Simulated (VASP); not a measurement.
# Al96N95F (a cell with a defect) in VASP: further runs

Al96N95F (a cell with a defect) is run at these levels: PBE; tasks: single point.

Everything below comes from runs of VASP 6.6.1. Logs are shortened: lines on timing, memory, paths and dates and some standing lists are left out, and cuts for length are marked.

## Step 1: The cell of the first run

The cell holds a defect, 192 atoms: a = 12.519 Å, b = 12.519 Å, c = 15.052 Å, α = 90.00°, β = 90.00°, γ = 120.00°.

## Step 2: Single point, PBE

Contents of INCAR:

```
PREC = Accurate ; ENCUT = 520
EDIFF = 1E-6 ; ISMEAR = 0
SIGMA = 0.01 ; LREAL = Auto
LASPH = True ; NELM = 60
ALGO = Normal ; ISIF = 2
LWAVE = False ; LCHARG = False
GGA = PE ; NBANDS = 487
LUSENCCL = False
```

Contents of KPOINTS:

```
regular mesh
0
Gamma
  1 1 1
```

Contents of POSCAR:

```
Al96N95F
1.0
   12.5190278292      0.0000001148      0.0000000000
   -6.2595140140     10.8417960733      0.0000000000
    0.0000000000      0.0000000000     15.0522098900
Al N F
96 95 1
Direct
    0.1667440166      0.0834859545      0.1664780162
    0.0828431939      0.1673629115      0.3337352485
    0.1671565824      0.0842961829      0.5005595235
    0.0826933341      0.1660027005      0.6680571731
    0.1664569158      0.0829147876      0.8334419072
    0.0826300864      0.1655705493      0.9985870024
[... 184 lines left out ...]
    0.8337056499      0.9170558041      0.7943580845
    0.2990156245      0.3476571295      0.4163442127
```

Potentials or basis: VASP PAW PBE potentials, release 64 (Al, N, F).

The run is started by

```console
cat potpaw_PBE.64/Al/POTCAR potpaw_PBE.64/N/POTCAR potpaw_PBE.64/F/POTCAR > POTCAR
mpirun -np 1 vasp_gam > vasp.out
```

OUTCAR:

```text
PREC = Accurate
   ENCUT = 520
   EDIFF = 1E-6
   ISMEAR = 0
   LREAL = Auto
   LASPH = True
   NELM = 60
   ISIF = 2
   GGA = PE

 ion  position               nearest neighbor table
   1  0.167  0.083  0.166- 116 1.90 122 1.90  98 1.90  97 1.92  24 3.08  20 3.09   6 3.10  30 3.10
                            26 3.11   2 3.11  91 3.13  19 3.13  73 3.13  25 3.13   7 3.13  31 3.13
   2  0.083  0.167  0.334- 168 1.90  97 1.91 103 1.91 100 1.93  75 3.09  73 3.09   3 3.10  32 3.10
                             1 3.11   8 3.12  74 3.12  20 3.13  92 3.14   7 3.15   9 3.15  26 3.15
   3  0.167  0.084  0.501- 118 1.91 124 1.91 100 1.91  99 1.92  22 3.09  20 3.09   2 3.10  26 3.10
                            28 3.10   4 3.10  75 3.13  27 3.13  21 3.14  93 3.14  33 3.15   9 3.15
   4  0.083  0.166  0.668- 105 1.89 170 1.90  99 1.90 102 1.91  77 3.07   5 3.08  11 3.08   9 3.08
                            75 3.10   3 3.10  94 3.11  22 3.12  76 3.13  28 3.14  10 3.15  34 3.16
   5  0.166  0.083  0.833- 120 1.90 102 1.90 126 1.90 101 1.91   6 3.07  30 3.07  28 3.08   4 3.08
                            22 3.09  24 3.09  23 3.12  95 3.12  77 3.13  29 3.13  35 3.14  11 3.14
   6  0.083  0.166  0.999- 172 1.90 101 1.90 107 1.91  98 1.91   7 3.03  77 3.07   5 3.07  11 3.09
                             1 3.10  73 3.11  96 3.12  24 3.12  78 3.13  30 3.13  36 3.14  12 3.15
   7  0.161  0.331  0.161- 104 1.88  98 1.88 103 1.89 128 1.92  32 2.84  12 3.03   6 3.03  36 3.06
                            79 3.09  73 3.09   8 3.13  13 3.13   1 3.13   2 3.15  37 3.20  31 3.24
   8  0.083  0.416  0.332- 103 1.89 174 1.90 109 1.90 106 1.92  79 3.08  13 3.08  81 3.10   2 3.12
                            15 3.12  38 3.12  80 3.13   7 3.13  74 3.13  14 3.13   9 3.15  32 3.16
   9  0.168  0.336  0.504- 106 1.90 105 1.90 100 1.93 192 2.05  34 3.01  10 3.06  39 3.07   4 3.08
                            15 3.10  81 3.12  33 3.13   3 3.15   2 3.15   8 3.15  75 3.16
  10  0.083  0.417  0.668- 105 1.89 176 1.90 111 1.90 108 1.91   9 3.06  83 3.07  11 3.08  17 3.08
                            15 3.10  81 3.11  82 3.12  16 3.12  76 3.13  34 3.14   4 3.15  40 3.15
  11  0.167  0.334  0.833- 131 1.90 102 1.90 108 1.90 107 1.93  10 3.08   4 3.08  12 3.09  36 3.09
                             6 3.09  35 3.12  34 3.12  41 3.12   5 3.14  77 3.14  17 3.14  83 3.14
  12  0.083  0.417  0.999- 113 1.90 178 1.90 104 1.90 107 1.91   7 3.03  17 3.07  83 3.07  11 3.09
                            13 3.10  79 3.11  84 3.12  18 3.12  78 3.13  42 3.13  36 3.14   6 3.15
  13  0.167  0.584  0.166- 110 1.90 133 1.90 104 1.90 109 1.92   8 3.08  18 3.08  42 3.10  14 3.10
                            12 3.10  38 3.11  85 3.13  43 3.13  19 3.13   7 3.13  37 3.13  79 3.13
  14  0.084  0.667  0.334- 115 1.90 180 1.90 109 1.91 112 1.92  87 3.09  21 3.09  19 3.09  85 3.09
                            13 3.10  15 3.10  44 3.13   8 3.13  80 3.13  38 3.13  86 3.14  20 3.14
  15  0.168  0.583  0.501- 135 1.90 106 1.91 112 1.91 111 1.92  38 3.07   9 3.10  16 3.10  10 3.10
                            14 3.10  40 3.11  39 3.11   8 3.12  45 3.12  81 3.14  21 3.14  87 3.15
  16  0.083  0.667  0.667- 117 1.90 182 1.90 111 1.90 114 1.92  21 3.09  89 3.09  87 3.09  23 3.09
                            17 3.09  15 3.10  40 3.12  10 3.12  22 3.13  88 3.13  82 3.13  46 3.13
  17  0.166  0.584  0.834- 137 1.89 114 1.90 108 1.90 113 1.91  12 3.07  40 3.07  42 3.08  10 3.08
                            18 3.08  16 3.09  23 3.12  89 3.12  83 3.14  47 3.14  41 3.14  11 3.14
  18  0.083  0.667  0.000- 113 1.90 119 1.90 184 1.90 110 1.91  13 3.08  17 3.08  85 3.09  19 3.09
[... 13 lines left out ...]
  25  0.417  0.083  0.167- 139 1.90 122 1.90 145 1.90 121 1.92  48 3.08  31 3.09  50 3.09  54 3.09
                            26 3.09  44 3.10  30 3.11  43 3.12  19 3.12  49 3.13   1 3.13  55 3.14
  26  0.335  0.167  0.334- 121 1.90  97 1.91 127 1.91 124 1.93  25 3.09  27 3.09   3 3.10  32 3.10
                             1 3.11  56 3.12  50 3.12  20 3.13  44 3.14  31 3.15  33 3.15   2 3.15
  27  0.417  0.083  0.501- 124 1.89 147 1.90 141 1.90 123 1.91  52 3.08  46 3.08  26 3.09  50 3.10
                            28 3.10  44 3.10  57 3.13  51 3.13  21 3.13  45 3.13   3 3.13  33 3.15
  28  0.333  0.166  0.668- 129 1.89 123 1.90  99 1.90 126 1.91  29 3.07   5 3.08  35 3.08  33 3.08
                            27 3.10   3 3.10  46 3.11  22 3.12  52 3.13   4 3.14  58 3.15  34 3.16
  29  0.417  0.084  0.834- 143 1.90 126 1.90 149 1.90 125 1.91  30 3.07  28 3.07  46 3.09  54 3.09
                            52 3.09  48 3.10  47 3.12  53 3.13  59 3.13  23 3.13   5 3.13  35 3.14
  30  0.333  0.166  0.999- 125 1.90 101 1.90 130 1.91 122 1.91  31 3.03  29 3.07   5 3.07  35 3.09
                             1 3.10  25 3.11  48 3.12  24 3.12  54 3.13   6 3.13  36 3.14  60 3.15
  31  0.420  0.331  0.161- 151 1.88 122 1.88 127 1.89 128 1.92  32 2.84  60 3.03  30 3.03  36 3.06
                            55 3.09  25 3.09  56 3.13  61 3.13   1 3.13  26 3.15  37 3.20   7 3.24
  32  0.330  0.410  0.305- 192 1.81 132 1.86 103 1.87 127 1.87   7 2.84  31 2.84  37 2.85  26 3.10
                             2 3.10  56 3.16   8 3.16  62 3.20  38 3.20
  33  0.418  0.336  0.504- 153 1.90 129 1.90 124 1.93 192 2.05  34 3.01  58 3.06  39 3.08  28 3.08
                            63 3.10  57 3.12   9 3.13   3 3.15  26 3.15  56 3.15  27 3.15
  34  0.335  0.419  0.664- 134 1.90 105 1.91 129 1.91 131 1.95  39 2.92   9 3.01  33 3.01  41 3.10
                            11 3.12  35 3.12  10 3.14  40 3.14  58 3.14  64 3.14   4 3.16  28 3.16
  35  0.416  0.334  0.833- 131 1.90 126 1.90 155 1.90 130 1.93  58 3.08  28 3.08  36 3.09  60 3.09
                            30 3.09  11 3.12  34 3.12  41 3.12   5 3.14  29 3.14  65 3.14  59 3.14
  36  0.333  0.417  1.000- 136 1.90 107 1.90 130 1.90 128 1.95  31 3.06   7 3.06  37 3.08  35 3.09
                            11 3.09  41 3.10  42 3.13  66 3.13   6 3.14  30 3.14  12 3.14  60 3.14
  37  0.418  0.586  0.164- 157 1.89 133 1.89 128 1.92 132 1.93  32 2.85  66 3.06  42 3.06  36 3.08
                            43 3.11  67 3.11  38 3.13  62 3.13  61 3.13  13 3.13   7 3.20  31 3.20
  38  0.333  0.665  0.335- 109 1.90 138 1.91 135 1.91 132 1.91  15 3.07  45 3.09  43 3.11  13 3.11
                            62 3.12   8 3.12  37 3.13  14 3.13  68 3.14  44 3.14  39 3.18  32 3.20
  39  0.415  0.580  0.509- 134 1.91 135 1.94 159 1.94  34 2.92  40 3.05  64 3.05   9 3.07  33 3.08
[... 341 lines left out ...]
   PREC   = accura    normal or accurate (medium, high low for compatibility)
   ISTART =      0    job   : 0-new  1-cont  2-samecut
   ICHARG =      2    charge: 1-file 2-atom 10-const
   ISPIN  =      1    spin polarized calculation?
   LNONCOLLINEAR =      F non collinear calculations
   LSORBIT =      F    spin-orbit coupling
   LASPH  =      T    aspherical Exc in radial PAW
   ENCUT  =  520.0 eV  38.22 Ry    6.18 a.u.  23.28 23.28 27.99*2*pi/ulx,y,z
   NELM   =     60;   NELMIN=  2; NELMDL= -5     # of ELM steps
   EDIFF  = 0.1E-05   stopping-criterion for ELM
   LREAL  =      T    real-space projection
   EDIFFG = 0.1E-04   stopping-criterion for IOM
   NSW    =      0    number of steps for IOM
   IBRION =     -1    ionic relax: 0-MD 1-quasi-New 2-CG
   NFREE  =      0    steps in history (QN), initial steepest desc. (CG)
   ISIF   =      2    stress and relaxation
   ISYM   =      2    0-nonsym 1-usesym 2-fastsym
   POTIM  = 0.5000    time-step for ionic-motion
   TEBEG  =    0.0;   TEEND  =   0.0 temperature during run
   PSTRESS=    0.0 pullay stress
   NELECT =     770.0000    total number of electrons
   NUPDOWN=      -1.0000    fix difference up-down
   EMIN   =  10.00;   EMAX   =-10.00  energy-range for DOS
   EFERMI =   0.00;   METHOD = LEGACY
   ISMEAR =     0;   SIGMA  =   0.01  broadening in eV -4-tet -1-fermi 0-gaus
   EFERMI_NEDOS =   21; number of points for ismear=-14 and -15
   IALGO  =     38    algorithm
   IMIX   =      4    mixing-type and parameters
     AMIX     =   0.40;   BMIX     =  1.00
     AMIX_MAG =   1.60;   BMIX_MAG =  1.00
  volume/ion in A,a.u.               =      10.64        71.81
  Fermi-wavevector in a.u.,A,eV,Ry     =   1.182536  2.234669 19.026270  1.398391
  Thomas-Fermi vector in A             =   2.318788
   LORBIT       =      0    0 simple, 1 ext, 2 COOP (PROOUT), +10 PAW based schemes
   GGA     = PE    functional components
   LHFCALC =     F    Hartree Fock is set to
   AEXX    =    0.0000 exact exchange contribution
   IVDW    =     0    specifies the selected vdW correction
   LEPSILON=     F    determine dielectric tensor
   LRPA    =     F    only Hartree local field effects (RPA)
 non-spin polarized calculation
 Gauss-broadening in eV      SIGMA  =   0.01
  energy-cutoff  :      520.00
  volume of cell :     2043.02
 maximum number of plane-waves:     27553
 NGX is ok and might be reduce to    96

 number of electron     769.9999961 magnetization

 Free energy of the ion-electron system (eV)
  ---------------------------------------------------
  ext. energy  EPLUGINS =         0.00000000
  ---------------------------------------------------
  free energy    TOTEN  =     -1419.78261003 eV

  energy without entropy =    -1419.78261003  energy(sigma->0) =    -1419.78261003

 E-fermi :   8.0368     XC(G=0): -10.8276

 val. band max:        7.9716258948   @ k =   0.0000   0.0000   0.0000
 cond. band min:      10.1074023322   @ k =   0.0000   0.0000   0.0000
 fundamental gap:      2.1357764374
 Fermi energy:         8.0368097983

 k-point     1 :       0.0000    0.0000    0.0000
  band No.  band energies     occupation
      1     -18.5290      2.00000
      2      -9.0865      2.00000
      3      -8.7104      2.00000
      4      -8.6557      2.00000
      5      -8.3841      2.00000
      6      -8.3657      2.00000
[... 389 lines left out ...]
    396      11.5150      0.00000
    397      11.5968      0.00000
 [bands above 397 left out]

------------------------ aborting loop because EDIFF is reached ----------------------------------------

  FORCE on cell =-STRESS in cart. coord.  units (eV):
  Direction    XX          YY          ZZ          XY          YZ          ZX
  --------------------------------------------------------------------------------------
  -------------------------------------------------------------------------------------
  Total        3.4047014      3.5776200      5.1493569     -0.0284975      1.9319611     -0.0260952
  in kB        2.6700384      2.8056448      4.0382339     -0.0223484      1.5150845     -0.0204644
  external PRESSURE =       3.1713057 kB  Pullay stress =       0.0000000 kB

 VOLUME and BASIS-vectors are now :
 -----------------------------------------------------------------------------
  energy-cutoff  :      520.00
  volume of cell :     2043.02
      direct lattice vectors                 reciprocal lattice vectors
    12.519027829  0.000000115  0.000000000     0.079878407  0.046117821 -0.000000000
    -6.259514014 10.841796073  0.000000000    -0.000000001  0.092235640  0.000000000
     0.000000000  0.000000000 15.052209890     0.000000000 -0.000000000  0.066435428

 POSITION                                       TOTAL-FORCE (eV/Angst)
 -----------------------------------------------------------------------------------
      1.56489      0.90514      2.50586         0.000669     -0.000830      0.008609
     -0.01049      1.81451      5.02345        -0.002133      0.000025     -0.003821
      1.56498      0.91392      7.53453        -0.001350      0.002745      0.004337
     -0.00386      1.79977     10.05574        -0.000107      0.001672      0.000745
      1.56487      0.89895     12.54514         0.000084      0.001085     -0.004137
     -0.00194      1.79508     15.03094        -0.001884     -0.003533      0.001930
[... 184 lines left out ...]
      4.69686      9.94253     11.95684        -0.001897      0.000085     -0.002175
      1.56722      3.76923      6.26690         0.000476     -0.000370      0.030035
 -----------------------------------------------------------------------------------
    total drift:                                0.001360     -0.013712     -0.053149

  FREE ENERGIE OF THE ION-ELECTRON SYSTEM (eV)
  ---------------------------------------------------
  free  energy   TOTEN  =     -1419.7826100308 eV

  energy  without entropy=    -1419.7826100308  energy(sigma->0) =    -1419.78261003
```

Wall time 3 min (1 × NVIDIA H100 80GB with 1 thread of Intel Xeon 8481C, shared host); peak memory 2.2 GiB.

What came out:

| Quantity | Value |
| --- | --- |
| Free energy | -1419.7826 eV |
| Pressure | 0.3 GPa |
| Largest force | 0.050 eV/Å |
| Band gap on the k mesh | 2.14 eV |

Levels at points of the mesh, in eV from the valence-band top:
| k point | band 381 | band 382 | band 383 | band 384 | band 385 | band 386 | band 387 | band 388 | band 389 | band 390 |
| --- | --- | --- | --- | --- | --- | --- | --- | --- | --- | --- |
| (0.00, 0.00, 0.00) | -2.36 | -2.21 | -2.20 | -1.99 | 0.00 | 2.14 | 2.59 | 2.82 | 2.87 | 2.92 |

Caveat: the k points lie up to 0.58 Å⁻¹ apart.

## Step 3: Single point, PBE

Contents of INCAR:

```
SYSTEM = Al96N95F
ALGO     = Normal         ! electronic algorithm
EDIFF    = 1E-7           ! SCF threshold, eV
ENCUT    = 520            ! plane-wave cutoff, eV
GGA      = PE             ! functional
ISIF     = 2              ! what is computed and relaxed
ISMEAR   = 0              ! smearing method
LASPH    = .True.         ! aspherical terms in the spheres
LCHARG   = .True.         ! write CHGCAR
LELF     = .True.         ! ELF
LREAL    = Auto         
LUSENCCL = .False.      
LVHAR    = .True.       
LWAVE    = .False.        ! write WAVECAR
NBANDS   = 487            ! bands
NELM     = 60             ! most SCF steps
PREC     = Accurate       ! precision mode
SIGMA    = 0.01           ! smearing width, eV
```

Contents of KPOINTS:

```
k-points
0
Gamma
  1 1 1
  0 0 0
```

Changes to POSCAR since step 2:

```diff
@@ -2,5 +2,5 @@
 1.0
-   12.5190278292      0.0000001148      0.0000000000
-   -6.2595140140     10.8417960733      0.0000000000
-    0.0000000000      0.0000000000     15.0522098900
+   12.5190278256      0.0000001155      0.0000000000
+   -6.2595140128     10.8417960699      0.0000000000
+    0.0000000000      0.0000000000     15.0522098894
 Al N F
```

Potentials or basis: VASP PAW PBE potentials, release 64 (Al, N, F).

The run is started by

```console
cat potpaw_PBE.64/Al/POTCAR potpaw_PBE.64/N/POTCAR potpaw_PBE.64/F/POTCAR > POTCAR
mpirun -np 1 vasp_gam > vasp.out
```

OUTCAR:

```text
SYSTEM = Al96N95F
   EDIFF = 1E-7
   ENCUT = 520
   GGA = PE
   ISIF = 2
   ISMEAR = 0
   LASPH = .True.
   LREAL = Auto
   NELM = 60
   PREC = Accurate

 ion  position               nearest neighbor table
   1  0.167  0.083  0.166- 116 1.90 122 1.90  98 1.90  97 1.92  24 3.08  20 3.09   6 3.10  30 3.10
                            26 3.11   2 3.11  91 3.13  19 3.13  73 3.13  25 3.13   7 3.13  31 3.13
   2  0.083  0.167  0.334- 168 1.90  97 1.91 103 1.91 100 1.93  75 3.09  73 3.09   3 3.10  32 3.10
                             1 3.11   8 3.12  74 3.12  20 3.13  92 3.14   7 3.15   9 3.15  26 3.15
   3  0.167  0.084  0.501- 118 1.91 124 1.91 100 1.91  99 1.92  22 3.09  20 3.09   2 3.10  26 3.10
                            28 3.10   4 3.10  75 3.13  27 3.13  21 3.14  93 3.14  33 3.15   9 3.15
   4  0.083  0.166  0.668- 105 1.89 170 1.90  99 1.90 102 1.91  77 3.07   5 3.08  11 3.08   9 3.08
                            75 3.10   3 3.10  94 3.11  22 3.12  76 3.13  28 3.14  10 3.15  34 3.16
   5  0.166  0.083  0.833- 120 1.90 102 1.90 126 1.90 101 1.91   6 3.07  30 3.07  28 3.08   4 3.08
                            22 3.09  24 3.09  23 3.12  95 3.12  77 3.13  29 3.13  35 3.14  11 3.14
   6  0.083  0.166  0.999- 172 1.90 101 1.90 107 1.91  98 1.91   7 3.03  77 3.07   5 3.07  11 3.09
                             1 3.10  73 3.11  96 3.12  24 3.12  78 3.13  30 3.13  36 3.14  12 3.15
   7  0.161  0.331  0.161- 104 1.88  98 1.88 103 1.89 128 1.92  32 2.84  12 3.03   6 3.03  36 3.06
                            79 3.09  73 3.09   8 3.13  13 3.13   1 3.13   2 3.15  37 3.20  31 3.24
[... 871 lines left out ...]

  FORCE on cell =-STRESS in cart. coord.  units (eV):
  Direction    XX          YY          ZZ          XY          YZ          ZX
  --------------------------------------------------------------------------------------
  -------------------------------------------------------------------------------------
  Total        3.3794321      3.5528099      5.1229600     -0.0284995      1.9323971     -0.0260917
  in kB        2.6502216      2.7861882      4.0175329     -0.0223499      1.5154264     -0.0204617
  external PRESSURE =       3.1513142 kB  Pullay stress =       0.0000000 kB

 VOLUME and BASIS-vectors are now :
 -----------------------------------------------------------------------------
  energy-cutoff  :      520.00
  volume of cell :     2043.02
      direct lattice vectors                 reciprocal lattice vectors
    12.519027826  0.000000115  0.000000000     0.079878407  0.046117821 -0.000000000
    -6.259514013 10.841796070  0.000000000    -0.000000001  0.092235640  0.000000000
     0.000000000  0.000000000 15.052209889     0.000000000 -0.000000000  0.066435428

 POSITION                                       TOTAL-FORCE (eV/Angst)
 -----------------------------------------------------------------------------------
      1.56489      0.90514      2.50586         0.000669     -0.000839      0.008613
     -0.01049      1.81451      5.02345        -0.002164     -0.000053     -0.003852
      1.56498      0.91392      7.53453        -0.001351      0.002701      0.004372
     -0.00386      1.79977     10.05574        -0.000097      0.001666      0.000736
      1.56487      0.89895     12.54514         0.000083      0.001079     -0.004145
     -0.00194      1.79508     15.03094        -0.001885     -0.003547      0.001936
[... 184 lines left out ...]
      4.69686      9.94253     11.95684        -0.001904      0.000079     -0.002171
      1.56722      3.76923      6.26690         0.000475     -0.000066      0.029511
 -----------------------------------------------------------------------------------
    total drift:                                0.001389     -0.013573     -0.053355

  FREE ENERGIE OF THE ION-ELECTRON SYSTEM (eV)
  ---------------------------------------------------
  free  energy   TOTEN  =     -1419.7826103353 eV

  energy  without entropy=    -1419.7826103353  energy(sigma->0) =    -1419.78261034
```

Wall time 4.2 min (1 × NVIDIA H100 80GB with 1 thread of Intel Xeon 8481C, shared host); peak memory 2.2 GiB.

What came out:

* Free energy: -1419.7826 eV
* Pressure: 0.3 GPa
* Largest force: 0.050 eV/Å
* Band gap on the k mesh: 2.14 eV

Caveat: the k points lie up to 0.58 Å⁻¹ apart.

(Part 1 of 2 ends here.)
